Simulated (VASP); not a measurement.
Input of a VASP 6.6.1 run:

File INCAR:

```
SYSTEM = HC24
ALGO = Normal
EDIFF = 1E-7
EDIFFG = -0.03
ENCUT = 520
GGA = PS
GGA_COMPAT = .FALSE.
IBRION = 2
ISIF = 2
ISMEAR = -1
ISYM = 0
LASPH = .TRUE.
LCHARG = .FALSE.
LREAL = .FALSE.
LWAVE = .FALSE.
NELECT = 98.0
NELM = 120
NELMIN = 4
NSW = 100
PREC = Accurate
SIGMA = 0.05
```

File KPOINTS:

```
Automatic mesh
0
Gamma
  1 1 1
  0.25 0.25 0.25
```

POSCAR

```
HC24
1.0
    0.0000000000      3.5538030000      3.5538030000
    3.5538030000      0.0000000000      3.5538030000
    5.3307040000      5.3307040000      0.0000000000
C H
24 1
Direct
    0.0008250000      0.0015260000      0.0020400000
    0.9913010000      0.0038300000      0.6703890000
    0.4976360000      0.4987440000      0.3330390000
    0.1268300000      0.1280520000      0.0819790000
    0.1213100000      0.1193430000      0.7531890000
    0.6290160000      0.6227070000      0.4141930000
    0.0002920000      0.0025560000      0.3304500000
    0.4987510000      0.5064520000      0.9992240000
    0.5135350000      0.5030760000      0.6568790000
    0.1184270000      0.1310660000      0.4134890000
    0.6176060000      0.6331240000      0.0827690000
    0.6257990000      0.6184950000      0.7513730000
    0.0084390000      0.4968030000      0.9970130000
    0.4947730000      0.0007130000      0.3342630000
    0.9986870000      0.5057530000      0.6645800000
    0.1276820000      0.6209100000      0.0831230000
    0.6232510000      0.1300280000      0.4171190000
    0.1258320000      0.6250760000      0.7507540000
    0.4975020000      0.9971650000      0.0006110000
    0.9976580000      0.4994240000      0.3345170000
    0.5031130000      0.0009570000      0.6667430000
    0.6312670000      0.1248340000      0.0857280000
    0.1283500000      0.6269100000      0.4227710000
    0.6285690000      0.1218480000      0.7557980000
    0.9389870000      0.3128840000      0.6248780000
```

Potentials or basis: VASP PAW PBE potentials, release 64 (C, H).

Launch:

```console
$ cat potpaw_PBE.64/C/POTCAR potpaw_PBE.64/H/POTCAR > POTCAR
$ mpirun -np 1 vasp_std > vasp.out
```

Problem. What does it give for the energy gained by relaxing?

Solution. 99.4 meV/atom.

Forces on the atoms (eV/Å):
```
C    0.005 -0.001  0.004
C   -0.011  0.016  0.000
C   -0.003  0.010 -0.003
C   -0.009 -0.004  0.005
C    0.004 -0.018  0.005
C    0.004 -0.013 -0.001
C   -0.013  0.013 -0.001
C   -0.004  0.015  0.003
C    0.010  0.004 -0.010
C    0.008 -0.009 -0.004
C   -0.002 -0.015  0.001
C    0.006 -0.018  0.010
C    0.012  0.009 -0.011
C   -0.014  0.017 -0.002
C   -0.018  0.002  0.002
C    0.011 -0.004 -0.007
C   -0.004 -0.005  0.010
C   -0.013  0.016  0.008
C    0.007  0.003  0.002
C   -0.006 -0.007  0.000
C   -0.004  0.005 -0.012
C    0.017  0.000  0.007
C    0.014 -0.009 -0.001
C    0.004 -0.001  0.000
H    0.000 -0.005 -0.003
```

Caveat: the k points lie up to 1.53 Å⁻¹ apart, too coarse for converged energies, forces and pressures; the cell carries a net charge on a neutralising background, which shifts energy and pressure; the PAW data sets were made with another functional, which shifts forces and pressure a little.

Timing: the PBEsol relaxation behind this (25 atoms in its input) took 8.3 min of wall time on one MPI rank of Intel Xeon 8481C. The host was shared with other jobs, which can slow a run.
